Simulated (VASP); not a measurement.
# Dy3C (I4/mmm) in VASP: a series of runs

The runs below take Dy3C through single point, relaxation of shape and atoms at fixed volume, with PBE.

Everything below comes from runs of VASP 6.6.1. Logs are shortened: lines on timing, memory, paths and dates and some standing lists are left out, and cuts for length are marked.

## 1. The cell of the first run

It takes space group I4/mmm (No. 139, tetragonal). Conventional cell: a = 3.513 Å, b = 3.513 Å, c = 14.189 Å, α = 90.00°, β = 90.00°, γ = 90.00°. Within 3.1 Å of Dy (site symmetry 4mm) lie 1 C at 2.36 Å. Dy (site symmetry 4/mmm) has 4 C at 2.48 Å and 12 Dy at 3.43 to 3.51 Å within 3.6 Å. Within 3.1 Å of C (site symmetry 4/mmm) lie 6 Dy at 2.36 to 2.48 Å.

## 2. Single point, PBE (21.89 Å³/atom)

File INCAR:

```
PREC = Accurate
ENCUT = 600
EDIFF = 1E-6
ISMEAR = 0
SIGMA = 0.1
LREAL = False
LASPH = True
NELM = 200
ALGO = Normal
ISIF = 2
LWAVE = False
LCHARG = False
GGA = PE
NBANDS = 24
GGA_COMPAT = False
LMAXMIX = 6
```

File KPOINTS:

```
regular mesh
0
Gamma
  14 14 14
```

File POSCAR:

```
Dy3C
1.0
   -1.7563626666      1.7563626666      7.0945330344
    1.7563626666     -1.7563626666      7.0945330344
    1.7563626666      1.7563626666     -7.0945330344
Dy C
3 1
Direct
    0.1664225605      0.1664225605      0.0000000000
    0.8335774395      0.8335774395      0.0000000000
    0.5000000000      0.5000000000      0.0000000000
    0.0000000000      0.0000000000      0.0000000000
```

Potentials or basis: VASP PAW PBE potentials, release 64 (Dy_3, C), 4f in core.

Command:

```
cat potpaw_PBE.64/Dy_3/POTCAR potpaw_PBE.64/C/POTCAR > POTCAR
mpirun -np 1 vasp_std > vasp.out
```

OUTCAR:

```text
PREC = Accurate
   ENCUT = 600
   EDIFF = 1E-6
   ISMEAR = 0
   LREAL = False
   LASPH = True
   NELM = 200
   ISIF = 2
   GGA = PE

 ion  position               nearest neighbor table
   1  0.166  0.166  0.000-   4 2.36   3 3.43   3 3.43   3 3.43   3 3.43   2 3.43   2 3.43   2 3.43
                             2 3.43
   2  0.834  0.834  0.000-   4 2.36   3 3.43   3 3.43   3 3.43   3 3.43   1 3.43   1 3.43   1 3.43
                             1 3.43
   3  0.500  0.500  0.000-   4 2.48   4 2.48   4 2.48   4 2.48   2 3.43   1 3.43   2 3.43   1 3.43
                             2 3.43   1 3.43   2 3.43   1 3.43
   4  0.000  0.000  0.000-   1 2.36   2 2.36   3 2.48   3 2.48   3 2.48   3 2.48

  LATTYP: Found a body centered tetragonal cell.
 ALAT       =     3.5127253332
 C/A-ratio  =     4.0393326329

  Lattice vectors:

 A1 = (  -1.7563626666,   1.7563626666,   7.0945330344)
 A2 = (   1.7563626666,  -1.7563626666,   7.0945330344)
 A3 = (   1.7563626666,   1.7563626666,  -7.0945330344)

Analysis of symmetry for initial positions (statically):
=====================================================================
 Subroutine PRICEL returns:
 Original cell was already a primitive cell.

 Routine SETGRP: Setting up the symmetry group for a
 body centered tetragonal supercell.

 Subroutine GETGRP returns: Found 16 space group operations
 (whereof 16 operations were pure point group operations)
 out of a pool of 16 trial point group operations.

The static configuration has the point symmetry D_4h.

Analysis of symmetry for dynamics (positions and initial velocities):
=====================================================================
 Subroutine PRICEL returns:
 Original cell was already a primitive cell.

 Routine SETGRP: Setting up the symmetry group for a
 body centered tetragonal supercell.

 Subroutine GETGRP returns: Found 16 space group operations
 (whereof 16 operations were pure point group operations)
 out of a pool of 16 trial point group operations.

The dynamic configuration has the point symmetry D_4h.

 Subroutine INISYM returns: Found 16 space group operations
 (whereof 16 operations are pure point group operations),
 and found     1 'primitive' translations

----------------------------------------------------------------------------------------

                                     Primitive cell

  volume of cell :      87.5411

  direct lattice vectors                    reciprocal lattice vectors
    -1.756362667  1.756362667  7.094533034     0.000000000  0.284679246  0.070476802
     1.756362667 -1.756362667  7.094533034     0.284679246  0.000000000  0.070476802
     1.756362667  1.756362667 -7.094533034     0.284679246  0.284679246  0.000000000

  length of vectors
     7.516782464  7.516782464  7.516782464     0.293273342  0.293273342  0.402597251

  position of ions in fractional coordinates (direct lattice)
     0.166422561  0.166422561  0.000000000
     0.833577439  0.833577439  0.000000000
     0.500000000  0.500000000  0.000000000
     0.000000000  0.000000000  0.000000000

  ion indices of the primitive-cell ions
   primitive index   ion index
                 1           1
                 2           2
                 3           3
                 4           4

----------------------------------------------------------------------------------------

 KPOINTS: regular mesh

Automatic generation of k-mesh.
 Grid dimensions read from file:
 generate k-points for:   14   14   14

 Generating k-lattice:

  Cartesian coordinates                     Fractional coordinates (reciprocal lattice)
     0.000000000  0.020334232  0.005034057     0.071428571  0.000000000  0.000000000
     0.020334232  0.000000000  0.005034057     0.000000000  0.071428571  0.000000000
     0.020334232  0.020334232  0.000000000     0.000000000  0.000000000  0.071428571

  Length of vectors
     0.020948096  0.020948096  0.028756946

  Shift w.r.t. Gamma in fractional coordinates (k-lattice)
     0.000000000  0.000000000  0.000000000

 Subroutine IBZKPT returns following result:
 ===========================================

 Found    244 irreducible k-points:

 Following reciprocal coordinates:
            Coordinates               Weight
  0.000000  0.000000  0.000000      1.000000
  0.071429 -0.000000  0.000000      8.000000
  0.142857  0.000000 -0.000000      8.000000
  0.214286  0.000000 -0.000000      8.000000
  0.285714  0.000000 -0.000000      8.000000
  0.357143  0.000000  0.000000      8.000000
[... 16 lines left out ...]
  0.214286  0.142857  0.000000     16.000000
  0.285714  0.142857 -0.000000     16.000000
 [... further k-points ...]
   k-points           NKPTS =    244   k-points in BZ     NKDIM =    244   number of bands    NBANDS=     24
   number of dos      NEDOS =    301   number of ions     NIONS =      4
   total plane-waves  NPLWV = 216000
   dimension x,y,z NGX =    60 NGY =   60 NGZ =   60
   dimension x,y,z NGXF=   120 NGYF=  120 NGZF=  120
   ions per type =               3   1
   NGX,Y,Z   is equivalent  to a cutoff of  13.27, 13.27, 13.27 a.u.
   NGXF,Y,Z  is equivalent  to a cutoff of  26.54, 26.54, 26.54 a.u.
 SYSTEM =  unknown system
   PREC   = accura    normal or accurate (medium, high low for compatibility)
   ISTART =      0    job   : 0-new  1-cont  2-samecut
   ICHARG =      2    charge: 1-file 2-atom 10-const
   ISPIN  =      1    spin polarized calculation?
   LNONCOLLINEAR =      F non collinear calculations
   LSORBIT =      F    spin-orbit coupling
   LASPH  =      T    aspherical Exc in radial PAW
   ENCUT  =  600.0 eV  44.10 Ry    6.64 a.u.  15.01 15.01 15.01*2*pi/ulx,y,z
   NELM   =    200;   NELMIN=  2; NELMDL= -5     # of ELM steps
   EDIFF  = 0.1E-05   stopping-criterion for ELM
   LREAL  =      F    real-space projection
   EDIFFG = 0.1E-04   stopping-criterion for IOM
   NSW    =      0    number of steps for IOM
   IBRION =     -1    ionic relax: 0-MD 1-quasi-New 2-CG
   NFREE  =      0    steps in history (QN), initial steepest desc. (CG)
   ISIF   =      2    stress and relaxation
   ISYM   =      2    0-nonsym 1-usesym 2-fastsym
   POTIM  = 0.5000    time-step for ionic-motion
   TEBEG  =    0.0;   TEEND  =   0.0 temperature during run
   PSTRESS=    0.0 pullay stress
   NELECT =      31.0000    total number of electrons
   NUPDOWN=      -1.0000    fix difference up-down
   EMIN   =  10.00;   EMAX   =-10.00  energy-range for DOS
   EFERMI =   0.00;   METHOD = LEGACY
   ISMEAR =     0;   SIGMA  =   0.10  broadening in eV -4-tet -1-fermi 0-gaus
   EFERMI_NEDOS =   21; number of points for ismear=-14 and -15
   IALGO  =     38    algorithm
   IMIX   =      4    mixing-type and parameters
     AMIX     =   0.40;   BMIX     =  1.00
     AMIX_MAG =   1.60;   BMIX_MAG =  1.00
  volume/ion in A,a.u.               =      21.89       147.69
  Fermi-wavevector in a.u.,A,eV,Ry     =   1.158221  2.188720 18.251879  1.341475
  Thomas-Fermi vector in A             =   2.294825
   LORBIT       =      0    0 simple, 1 ext, 2 COOP (PROOUT), +10 PAW based schemes
   GGA     = PE    functional components
   LHFCALC =     F    Hartree Fock is set to
   AEXX    =    0.0000 exact exchange contribution
   IVDW    =     0    specifies the selected vdW correction
   LEPSILON=     F    determine dielectric tensor
   LRPA    =     F    only Hartree local field effects (RPA)
 non-spin polarized calculation
 Gauss-broadening in eV      SIGMA  =   0.10
  energy-cutoff  :      600.00
  volume of cell :       87.54
 maximum number of plane-waves:      2944
   NGX = 29   NGY = 29   NGZ = 29

 number of electron      31.0000002 magnetization

 Free energy of the ion-electron system (eV)
  ---------------------------------------------------
  ext. energy  EPLUGINS =         0.00000000
  ---------------------------------------------------
  free energy    TOTEN  =       -23.13292977 eV

  energy without entropy =      -23.11439081  energy(sigma->0) =      -23.12366029

 E-fermi :   3.9041     XC(G=0): -10.6330

 val. band max:        3.9039118899   @ k =  -0.4286   0.1429   0.0714
 cond. band min:       3.9047574431   @ k =  -0.3571   0.3571   0.3571
 fundamental gap:      0.0008455532
 Fermi energy:         3.9041329355

 k-point     1 :       0.0000    0.0000    0.0000
  band No.  band energies     occupation
      1     -19.0548      2.00000
      2     -18.8943      2.00000
      3     -18.7829      2.00000
      4     -18.7829      2.00000
      5     -18.6329      2.00000
      6     -18.6329      2.00000
[... 16 lines left out ...]
     23       8.7520      0.00000
     24       8.7542      0.00000

 k-point     2 :       0.0714   -0.0000    0.0000
  band No.  band energies     occupation
      1     -19.0620      2.00000
      2     -18.9257      2.00000
      3     -18.7792      2.00000
      4     -18.7604      2.00000
      5     -18.6465      2.00000
      6     -18.6314      2.00000
[... 16 lines left out ...]
     23       8.3981      0.00000
     24       8.6704      0.00000

 k-point     3 :       0.1429    0.0000   -0.0000
  band No.  band energies     occupation
      1     -19.0815      2.00000
      2     -18.9929      2.00000
      3     -18.7682      2.00000
      4     -18.7299      2.00000
      5     -18.6763      2.00000
      6     -18.6279      2.00000
[... 16 lines left out ...]
     23       7.9275      0.00000
     24       8.5299      0.00000

 k-point     4 :       0.2143    0.0000   -0.0000
  band No.  band energies     occupation
      1     -19.1094      2.00000
      2     -19.0749      2.00000
      3     -18.7574      2.00000
      4     -18.7508      2.00000
      5     -18.6734      2.00000
      6     -18.6244      2.00000
[... 16 lines left out ...]
     23       7.5755      0.00000
     24       8.5292      0.00000

 k-point     5 :       0.2857    0.0000   -0.0000
  band No.  band energies     occupation
      1     -19.1602      2.00000
      2     -19.1406      2.00000
      3     -18.8164      2.00000
      4     -18.7285      2.00000
      5     -18.6687      2.00000
      6     -18.6238      2.00000
[... 16 lines left out ...]
     23       7.9150      0.00000
     24       8.7438      0.00000

 k-point     6 :       0.3571    0.0000    0.0000
  band No.  band energies     occupation
      1     -19.2327      2.00000
      2     -19.1714      2.00000
      3     -18.8795      2.00000
      4     -18.7037      2.00000
      5     -18.6775      2.00000
      6     -18.6284      2.00000
[... 16 lines left out ...]
     23       8.5891      0.00000
     24       9.1057      0.00000
[... 379 lines left out ...]
 k-point    21 :      -0.0714    0.0714    0.0000
  band No.  band energies     occupation
      1     -19.0631      2.00000
      2     -18.9455      2.00000
      3     -18.8044      2.00000
      4     -18.7260      2.00000
      5     -18.6504      2.00000
      6     -18.6437      2.00000
[... 16 lines left out ...]
     23       8.1195      0.00000
     24       8.7567      0.00000

 k-point    22 :       0.1429    0.1429    0.0000
  band No.  band energies     occupation
      1     -19.0799      2.00000
      2     -18.9873      2.00000
      3     -18.8697      2.00000
      4     -18.7166      2.00000
      5     -18.6923      2.00000
      6     -18.6438      2.00000
[... 16 lines left out ...]
     23       7.6985      0.00000
     24       8.6614      0.00000

 k-point    23 :       0.2143    0.1429    0.0000
  band No.  band energies     occupation
      1     -19.0783      2.00000
      2     -19.0388      2.00000
      3     -18.8846      2.00000
      4     -18.7769      2.00000
      5     -18.7024      2.00000
      6     -18.6387      2.00000
[... 16 lines left out ...]
     23       7.7295      0.00000
     24       8.5961      0.00000

 k-point    24 :       0.2857    0.1429   -0.0000
  band No.  band energies     occupation
      1     -19.1181      2.00000
      2     -19.0933      2.00000
      3     -18.8681      2.00000
      4     -18.8418      2.00000
      5     -18.7060      2.00000
      6     -18.6454      2.00000
[... 16 lines left out ...]
     23       8.3504      0.00000
     24       8.7546      0.00000

 [... further k-points ...]
[... 5 lines left out ...]
  --------------------------------------------------------------------------------------
  -------------------------------------------------------------------------------------
  Total        4.1734580      4.1734580      4.2261774      0.0000000      0.0000000      0.0000000
  in kB       76.3825993     76.3825993     77.3474690      0.0000000      0.0000000      0.0000000
  external PRESSURE =      76.7042225 kB  Pullay stress =       0.0000000 kB

 VOLUME and BASIS-vectors are now :
 -----------------------------------------------------------------------------
  energy-cutoff  :      600.00
  volume of cell :       87.54
      direct lattice vectors                 reciprocal lattice vectors
    -1.756362667  1.756362667  7.094533034     0.000000000  0.284679246  0.070476802
     1.756362667 -1.756362667  7.094533034     0.284679246  0.000000000  0.070476802
     1.756362667  1.756362667 -7.094533034     0.284679246  0.284679246  0.000000000

 POSITION                                       TOTAL-FORCE (eV/Angst)
 -----------------------------------------------------------------------------------
      0.00000      0.00000      2.36138         0.000000      0.000000      0.040495
      0.00000      0.00000     11.82769         0.000000      0.000000     -0.040495
      0.00000      0.00000      7.09453        -0.000000     -0.000000      0.000000
      0.00000      0.00000      0.00000        -0.000000     -0.000000     -0.000000
 -----------------------------------------------------------------------------------
    total drift:                               -0.000000      0.000000      0.000000

  FREE ENERGIE OF THE ION-ELECTRON SYSTEM (eV)
  ---------------------------------------------------
  free  energy   TOTEN  =       -23.1329297725 eV

  energy  without entropy=      -23.1143908080  energy(sigma->0) =      -23.12366029
```

Wall time 14 min (1 thread of Intel Xeon 6975P-C (Granite Rapids), shared host); peak memory 0.83 GiB.

Results:

```yaml
Free_energy: -23.1329 eV
Pressure: 7.7 GPa
Largest_force: 0.040 eV/Å
Band_gap_on_the_k_mesh: zero (an odd number of electrons rules out a gap without spin polarisation)
```

Forces on the atoms (eV/Å):
```
Dy   0.000  0.000  0.040
Dy   0.000  0.000 -0.040
Dy   0.000  0.000  0.000
C    0.000  0.000  0.000
```

Caveat: the cell stands under pressure; spin-orbit coupling is left out, which moves the levels of the heavy elements; the 4f electrons are frozen in the core, so they carry no moment and show no levels. Spin polarisation is off, so any magnetic state and its effect on volume and gap are missing.

(Part 1 of 2 ends here.)
